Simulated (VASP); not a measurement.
# Pb (Pm-3m) in VASP: a series of runs, part 2 of 2

VASP 6.6.1.

## 4. Single point, PBEsol

The input, INCAR:

```
SYSTEM = Pb
ALGO     = Normal         ! electronic algorithm
EDIFF    = 1E-6           ! SCF threshold, eV
ENCUT    = 500            ! plane-wave cutoff, eV
GGA      = PS             ! functional
GGA_COMPAT= .FALSE.      
ISIF     = 2              ! what is computed and relaxed
ISMEAR   = -1             ! smearing method
LASPH    = .TRUE.         ! aspherical terms in the spheres
LCHARG   = .FALSE.        ! write CHGCAR
LREAL    = .FALSE.        ! projectors in reciprocal space
LWAVE    = .FALSE.        ! write WAVECAR
NBANDS   = 13             ! bands
NELM     = 120            ! most SCF steps
PREC     = Accurate       ! precision mode
SIGMA    = 0.05           ! smearing width, eV
```

The input, KPOINTS:

```
k-points
0
G
  13 13 13
  0 0 0
```

The input, POSCAR:

```
Pb
1.0
    2.9273543808      0.0000000000      0.0000000000
    0.0000000000      2.9273543808      0.0000000000
    0.0000000000      0.0000000000      2.9273543808
Pb
1
Direct
    0.0000000000      0.0000000000      0.0000000000
```

Potentials or basis: VASP PAW PBE potentials, release 64 (Pb_d).

Run with:

```
$ cat potpaw_PBE.64/Pb_d/POTCAR > POTCAR
$ mpirun -np 1 vasp_std > vasp.out
```

OUTCAR:

```text
SYSTEM = Pb
   EDIFF = 1E-6
   ENCUT = 500
   GGA = PS
   ISIF = 2
   ISMEAR = -1
   LASPH = .TRUE.
   LREAL = .FALSE.
   NELM = 120
   PREC = Accurate

 ion  position               nearest neighbor table
   1  0.000  0.000  0.000-

  LATTYP: Found a simple cubic cell.
 ALAT       =     2.9273543808

  Lattice vectors:

 A1 = (   2.9273543808,   0.0000000000,   0.0000000000)
 A2 = (   0.0000000000,   2.9273543808,   0.0000000000)
 A3 = (   0.0000000000,   0.0000000000,   2.9273543808)

Analysis of symmetry for initial positions (statically):
=====================================================================
 Subroutine PRICEL returns:
 Original cell was already a primitive cell.

 Routine SETGRP: Setting up the symmetry group for a
 simple cubic supercell.

 Subroutine GETGRP returns: Found 48 space group operations
 (whereof 48 operations were pure point group operations)
 out of a pool of 48 trial point group operations.

The static configuration has the point symmetry O_h .

Analysis of symmetry for dynamics (positions and initial velocities):
=====================================================================
 Subroutine PRICEL returns:
 Original cell was already a primitive cell.

 Routine SETGRP: Setting up the symmetry group for a
 simple cubic supercell.

 Subroutine GETGRP returns: Found 48 space group operations
 (whereof 48 operations were pure point group operations)
 out of a pool of 48 trial point group operations.

The dynamic configuration has the point symmetry O_h .

 Subroutine INISYM returns: Found 48 space group operations
 (whereof 48 operations are pure point group operations),
 and found     1 'primitive' translations

----------------------------------------------------------------------------------------

                                     Primitive cell

[... 113 lines left out ...]
   GGA     = PS    functional components
   LHFCALC =     F    Hartree Fock is set to
   AEXX    =    0.0000 exact exchange contribution
   IVDW    =     0    specifies the selected vdW correction
   LEPSILON=     F    determine dielectric tensor
   LRPA    =     F    only Hartree local field effects (RPA)
 non-spin polarized calculation
  energy-cutoff  :      500.00
  volume of cell :       25.09
 maximum number of plane-waves:       655
 NGX is ok and might be reduce to    24

 number of electron      13.9999995 magnetization

 Free energy of the ion-electron system (eV)
  ---------------------------------------------------
  ext. energy  EPLUGINS =         0.00000000
  ---------------------------------------------------
  free energy    TOTEN  =        -3.46127016 eV

  energy without entropy =       -3.45761459  energy(sigma->0) =       -3.45944238

 E-fermi :   9.3276     XC(G=0): -11.1878

 val. band max:        9.3260115020   @ k =   0.3077   0.3077   0.0769
 cond. band min:       9.3509561380   @ k =   0.2308   0.0000   0.0000
 fundamental gap:      0.0249446360
 Fermi energy:         9.3276403049

 k-point     1 :       0.0000    0.0000    0.0000
  band No.  band energies     occupation
      1      -8.6635      2.00000
      2      -8.6635      2.00000
      3      -7.3818      2.00000
      4      -7.3818      2.00000
      5      -7.3818      2.00000
      6      -4.1611      2.00000
      7      15.2281      0.00000
      8      15.2281      0.00000
      9      15.2281      0.00000
     10      19.2091      0.00000
     11      20.3295      0.00000
     12      20.3295      0.00000
     13      28.8197      0.00000
[... 354 lines left out ...]
  band No.  band energies     occupation
      1      -8.3107      2.00000
      2      -8.0673      2.00000
      3      -7.6671      2.00000
      4      -7.5909      2.00000
      5      -7.4458      2.00000
      6       0.3912      2.00000
      7       6.8971      2.00000
      8       9.7278      0.00067
      9      15.9033      0.00000
     10      20.3055      0.00000
     11      21.7242      0.00000
     12      24.0920      0.00000
     13      26.2016      0.00000

 [... further k-points ...]

------------------------ aborting loop because EDIFF is reached ----------------------------------------

  FORCE on cell =-STRESS in cart. coord.  units (eV):
  Direction    XX          YY          ZZ          XY          YZ          ZX
  --------------------------------------------------------------------------------------
  -------------------------------------------------------------------------------------
  Total        3.1179648      3.1179648      3.1179648      0.0000000     -0.0000000     -0.0000000
  in kB      199.1387999    199.1387999    199.1387999      0.0000000     -0.0000000     -0.0000000
  external PRESSURE =     199.1387999 kB  Pullay stress =       0.0000000 kB

 VOLUME and BASIS-vectors are now :
 -----------------------------------------------------------------------------
  energy-cutoff  :      500.00
  volume of cell :       25.09
      direct lattice vectors                 reciprocal lattice vectors
     2.927354381  0.000000000  0.000000000     0.341605378  0.000000000  0.000000000
     0.000000000  2.927354381  0.000000000     0.000000000  0.341605378  0.000000000
     0.000000000  0.000000000  2.927354381     0.000000000  0.000000000  0.341605378

 POSITION                                       TOTAL-FORCE (eV/Angst)
 -----------------------------------------------------------------------------------
      0.00000      0.00000      0.00000         0.000000      0.000000      0.000000
 -----------------------------------------------------------------------------------
    total drift:                                0.000000     -0.000000      0.000000

  FREE ENERGIE OF THE ION-ELECTRON SYSTEM (eV)
  ---------------------------------------------------
  free  energy   TOTEN  =        -3.4612701643 eV

  energy  without entropy=       -3.4576145922  energy(sigma->0) =       -3.45944238
```

stdout:

```text
POSCAR found type information on POSCAR Pb
 POSCAR found :  1 types and       1 ions
 scaLAPACK will be used
 -----------------------------------------------------------------------------
|                                                                             |
|                                                                             |
|     You enforced a specific xc type in the INCAR file but a different       |
|     I HOPE YOU KNOW WHAT YOU ARE DOING!                                     |
|                                                                             |
 -----------------------------------------------------------------------------

 LDA part: xc-table for (Slater+PW92), standard interpolation
 POSCAR, INCAR and KPOINTS ok, starting setup
 FFT: planning ... GRIDC
 FFT: planning ... GRID_SOFT
 FFT: planning ... GRID
 WAVECAR not read
 entering main loop
```

Run time: 9.2 s. Hardware: 1 thread of Intel Xeon 8481C, shared host; peak memory 0.15 GiB.

Results:

| Item | Value |
| --- | --- |
| Free energy | -3.4613 eV |
| Pressure | 19.9 GPa |
| Band gap on the k mesh | zero (bands 7 and 8 overlap by 8.38 eV) |

Levels at points of the mesh, in eV from the Fermi level:
| k point | band 5 | band 6 | band 7 | band 8 | band 9 | band 10 |
| --- | --- | --- | --- | --- | --- | --- |
| (0.00, 0.00, 0.00) | -16.71 | -13.49 | 5.90 | 5.90 | 5.90 | 9.88 |

Caveat: the cell stands under pressure; the PAW data sets were made with another functional, which shifts forces and pressure a little; spin-orbit coupling is left out, which moves the levels of the heavy elements.

## 5. Summary

```tsv
task	cell	gap on the mesh (eV)	pressure (GPa)
relaxation of cell and atoms	relaxed to 20 GPa from a = 2.927 Å, 1 atom	none	20.0
relaxation of cell and atoms	relaxed to 20 GPa from a = 2.915 Å, 1 atom	none	20.0
single point	a = 2.927 Å, 1 atom	none	19.9
```

Alike in all rows: level PBEsol; potentials or basis VASP PAW PBE potentials, release 64 (Pb_d); no spin polarisation; k mesh 13 × 13 × 13; cutoff (eV) 500; smearing fermi-dirac 0.05 eV.

Caveats: the PAW data sets were made with another functional, which shifts forces and pressure a little; spin-orbit coupling is left out, which moves the levels of the heavy elements; the cell is relaxed towards a set pressure, so the run minimises the enthalpy, not the energy (at least some runs); the cell stands under pressure (at least some runs).

Total energies depend on the potentials used, so only differences within one code and one set of settings carry meaning.

The gap in the log of VASP goes by the Fermi energy; the results here count the filled bands.